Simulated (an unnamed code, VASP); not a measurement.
Na2AlGeP3O12: VASP beside the unnamed code

```xyz
38
Lattice="7.3632 -4.2128 0.0000 7.3632 4.2128 0.0000 -4.8840 0.0000 7.1975" Properties=species:S:1:pos:R:3 pbc="T T T"
Na    3.7131    0.9553    5.3906
Na    6.1551   -0.9553    1.7918
Na    8.6049   -2.1093    3.5732
Na    6.1629    2.1093    7.1719
Al    8.6225   -2.1281    0.4406
Al    6.1805    2.1281    4.0393
Ge    1.2200    2.1351    6.7888
Ge    3.6620   -2.1351    3.1901
P     5.8411   -0.9095    5.4115
P     3.7103    3.9101    5.4250
P     1.5429   -0.9276    5.4341
P     6.1523   -3.9101    1.8263
P     8.2831    0.9095    1.8128
P     3.9849    0.9276    1.8353
O     4.9147   -1.1020    6.6068
O    -3.4222    0.5547    6.6447
O     2.1929   -1.5115    6.6875
O    -0.9802   -0.5547    3.0460
O     7.3567    1.1020    3.0080
O     4.6349    1.5115    3.0887
O     4.9340    1.0341    0.5820
O    13.1999   -0.5115    0.5391
O     7.7000    1.5495    0.5005
O    10.7579    0.5115    4.1379
O     2.4920   -1.0341    4.1808
O     5.2580   -1.5495    4.0992
O     2.6181    1.5412    1.6396
O     7.3661   -2.9823    1.6477
O     8.4078   -0.6168    1.6335
O     4.9241    2.9823    5.2464
O     0.1761   -1.5412    5.2383
O     5.9658    0.6168    5.2322
O     7.2402   -1.5611    5.5436
O     2.4462    2.9779    5.5378
O     1.4472    0.6443    5.5473
O     4.8882   -2.9779    1.9390
O     9.6822    1.5611    1.9448
O     3.8892   -0.6443    1.9486
```

Alike in both runs: task electric field gradients; functional r2SCAN; k mesh 3 × 3 × 3; occupations fermi-dirac, width 0.02 eV; no spin polarisation.

|  | VASP | unnamed code |
| --- | --- | --- |
| version | VASP 6.6.1 | unnamed code |
| potentials or method | VASP PAW PBE potentials, release 64 (Na_pv, Al, Ge_d, P, O) | plane-wave PAW, scalar-relativistic |
| plane-wave cutoff (eV) | 520 | 500 |
| valence electrons in the cell | 236 | 244 |

The unnamed code gave:

| Property | Result |
| --- | --- |
| gap on the k mesh at the Fermi level (eV) | 3.67 |
| pressure (GPa) | -5.4 |
| traceless stress, the component that is largest in VASP (GPa) | 0.13 |
| rms of the force components (eV/Å) | 0.179 |
| size of Vzz on the site where it differs most (V/Å²) | 105.8 |

Problem. Estimate VASP's values.

Solution. gap on the k mesh at the Fermi level (eV): 3.63; pressure (GPa): -6.2; traceless stress, the component that is largest in VASP (GPa): 0.12; rms of the force components (eV/Å): 0.223; size of Vzz on the site where it differs most (V/Å²): 101.8.

VASP's potentials were made for PBE, not for r2SCAN. Atom by atom the forces differ by 0.068 eV/Å (rms over components). With one functional, cell and mesh, what is left measures potentials, basis and numerics. VASP's potentials hold 236 valence electrons a cell and the unnamed code's 244, so a difference there can come from the potentials and not from the codes.

How long it took:

- unnamed code: 5.4 min of wall time on 1 thread of an Arm Neoverse V1, started by `dft run input.yaml --threads 1 --pin off --max-ram 2560MiB --backend cpu --events-out ev --progress --plain --runs-dir out`.

Each run was timed once on a shared host, so it is rough. A run may also have computed things that aren't shown. The unnamed code was a development build.
